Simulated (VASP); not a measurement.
Input of a VASP 6.6.1 run:

Contents of INCAR:

```
SYSTEM = Ge
PREC = Accurate
ENCUT = 520
EDIFF = 1E-7
ISMEAR = -1
SIGMA = 0.1
LREAL = .False.
LASPH = .True.
NELM = 100
ALGO = Normal
ISIF = 2
LWAVE = .False.
LCHARG = .False.
GGA = PS
IBRION = 2
NSW = 100
EDIFFG = -0.002
```

Contents of KPOINTS:

```
Automatic mesh
0
Gamma
  8 8 4
  0 0 0
```

File POSCAR:

```
Ge
1.0
    3.9806586256      0.0000000000      0.0000000000
   -1.9903293128      3.4473514936      0.0000000000
    0.0000000000      0.0000000000      6.5540101061
Ge
4
Direct
    0.6666666667      0.3333333333      0.0627458996
    0.3333333333      0.6666666667      0.5627458996
    0.6666666667      0.3333333333      0.4372541004
    0.3333333333      0.6666666667      0.9372541004
```

Potentials or basis: VASP PAW PBE potentials, release 64 (Ge_d).

Command:

```bash
$ cat potpaw_PBE.64/Ge_d/POTCAR > POTCAR
$ mpirun -np 1 vasp_std > vasp.out
```

(1) What does it give for the energy gained by relaxing?

(2) Predict the band gap on the k mesh.

Answers

(1) 0.0 meV/atom.

(2) zero (bands 28 and 29 overlap by 0.03 eV).

Caveat: semilocal functionals underestimate gaps, and a narrow one can read as zero.

The PBEsol relaxation behind this (4 atoms in its input) needed 86 s of wall time on one MPI rank of AMD EPYC 7R13 (Zen 3). The host was shared with other jobs.
